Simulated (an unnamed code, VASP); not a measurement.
# One calculation of InGaO, two programs

File INCAR:

```
PREC = Accurate ; ENCUT = 600
EDIFF = 1E-7 ; ISMEAR = 0
SIGMA = 0.15 ; LREAL = False
LASPH = True ; NELM = 100
ALGO = Normal ; ISIF = 3
LWAVE = False ; LCHARG = False
GGA = PE ; IBRION = 2
NSW = 36 ; EDIFFG = -0.08
```

Contents of KPOINTS:

```
Automatic mesh
0
Gamma
  3 3 2
```

POSCAR

```
InGaO
1.0
    4.1442771800      0.0000000000      0.0000000000
   -2.0721385900      3.5890493200      0.0000000000
    0.0000000000      0.0000000000      7.1349267500
In Ga O
2 2 2
Direct
    0.0000000000      0.0000000000      0.7492926500
    0.0000000000      0.0000000000      0.2507073500
    0.3333333300      0.6666666700      0.5000000000
    0.6666666700      0.3333333300      0.5000000000
    0.0000000000      0.0000000000      0.9286000700
    0.0000000000      0.0000000000      0.0713999300
```

Input for the unnamed code:

```yaml
crystal:
  lattice:
    - [4.14427718, 0.0, 0.0]
    - [-2.07213859, 3.58904932, 0.0]
    - [0.0, 0.0, 7.13492675]
  atoms:
    - { symbol: In, position: [0.0, 0.0, 0.74929265] }
    - { symbol: In, position: [0.0, 0.0, 0.25070735] }
    - { symbol: Ga, position: [0.33333333, 0.66666667, 0.5] }
    - { symbol: Ga, position: [0.66666667, 0.33333333, 0.5] }
    - { symbol: O, position: [0.0, 0.0, 0.92860007] }
    - { symbol: O, position: [0.0, 0.0, 0.07139993] }
basis:
  ecutwfc: 420
kpoints:
  mp_grid: { grid: [3, 3, 2] }
hamiltonian:
  xc: pbe
scf:
  occupations: { method: gaussian, width: 0.15 }
  lower_state_search: "off"
output:
  forces: true
  stress: true
  eigenvalues: true
relax:
  adjacent_minimum: "off"
  f_tol: 0.08
  max_steps: 16
  cell: { stress_tol: 0.8 }
```

Alike in both runs: task relaxation of cell and atoms; functional PBE; k mesh 3 × 3 × 2; occupations gaussian, width 0.15 eV; no spin polarisation.

```csv
,VASP,unnamed code
version,VASP 6.6.1,unnamed code
potentials or method,"VASP PAW PBE potentials, release 64 (In_d, Ga_d, O), cutoff 600 eV","scalar-relativistic, plane waves, PAW"
valence electrons in the cell,64,64
```

|  | VASP | unnamed code | unnamed code less VASP |
| --- | --- | --- | --- |
| gap on the k mesh at the Fermi level, each at its own relaxed structure (eV) | none | none | - |
| relaxed volume (Å³/atom) | 28.87 | 28.89 | +0.019 |
| relaxed cell length with the largest relative difference (Å) | 8.724 | 8.745 | +0.0211 |

A gap of «none» marks a metal or a gap that the smearing closes.

The k mesh is coarse, so the values compare programs but aren't converged. Noted on VASP's run: the standard files for N, O and F lose accuracy on very short bonds; the volume moved by over 15 %.

Cost of the runs:

|  | unnamed code | VASP |
| --- | --- | --- |
| wall time | 100 s | not given |
| run on | 1 thread | 1 core |
| processor | Intel Xeon at 2.5 GHz (Skylake/Cascade Lake) | Intel Xeon 6975P-C (Granite Rapids) |
| launch command | `dft run input.yaml --threads 1 --pin off --max-ram 2560MiB --backend cpu --events-out ev --progress --plain --runs-dir out` | `mpirun -np 1 vasp_std > vasp.out` |

Each run was timed once on a shared host, so it is rough. The unnamed code's time covers its whole relaxation, of 12 steps. The unnamed code was a development build.
